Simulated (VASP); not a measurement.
Input of a VASP 6.6.1 run:

The input POSCAR:

```
CdS
1.0
    0.0146963751      2.9466232064      2.9466232064
    2.9466232064      0.0146963751      2.9466232064
    2.9466232064      2.9466232064      0.0146963751
Cd S
1 1
Direct
   -0.0005497850     -0.0005497850     -0.0005497850
    0.7505497850      0.7505497850      0.7505497850
```

The input INCAR.step1:

```
PREC = Accurate
ENCUT = 550
ISMEAR = 0
SIGMA = 0.01
LREAL = False
LASPH = True
NELM = 120
NBANDS = 16
GGA = PE
ALGO = Normal
EDIFF = 1E-5
LWAVE = True
LCHARG = False
GGA_COMPAT = False
```

Contents of INCAR.step2:

```
PREC = Accurate
ENCUT = 550
EDIFF = 1E-6
ISMEAR = 0
SIGMA = 0.01
LREAL = False
LASPH = True
NELM = 120
ALGO = Normal
ISIF = 2
LWAVE = False
LCHARG = True
METAGGA = R2SCAN
LMIXTAU = True
LELF = True
LVHAR = True
NBANDS = 16
ISTART = 1
GGA_COMPAT = False
```

File KPOINTS:

```
Automatic mesh
0
Gamma
  8 8 8
```

Potentials or basis: VASP PAW PBE potentials, release 64 (Cd, S).

Command:

```sh
$ cat potpaw_PBE.64/Cd/POTCAR potpaw_PBE.64/S/POTCAR > POTCAR
$ cp INCAR.step1 INCAR
$ mpirun -np 1 vasp_std > vasp.out
$ cp INCAR.step2 INCAR
$ mpirun -np 1 vasp_std > vasp.out
```

What does it give for the pressure?

0.3 GPa.

Estimate the band gap on the k mesh.

1.53 eV.

Stress tensor (GPa, compression positive):
```
 0.27 -0.13 -0.13
-0.13  0.27 -0.13
-0.13 -0.13  0.27
```

Caveat: the cell differs from its parent crystal (equal xy, yz and zx engineering shears of +0.5 %); the PAW data sets were made with another functional, which shifts forces and pressure a little.

Timing: the r2SCAN single point behind this (2 atoms in its input) took 3.6 min of wall time on one MPI rank of Intel Xeon 8481C. The host was shared with other jobs.
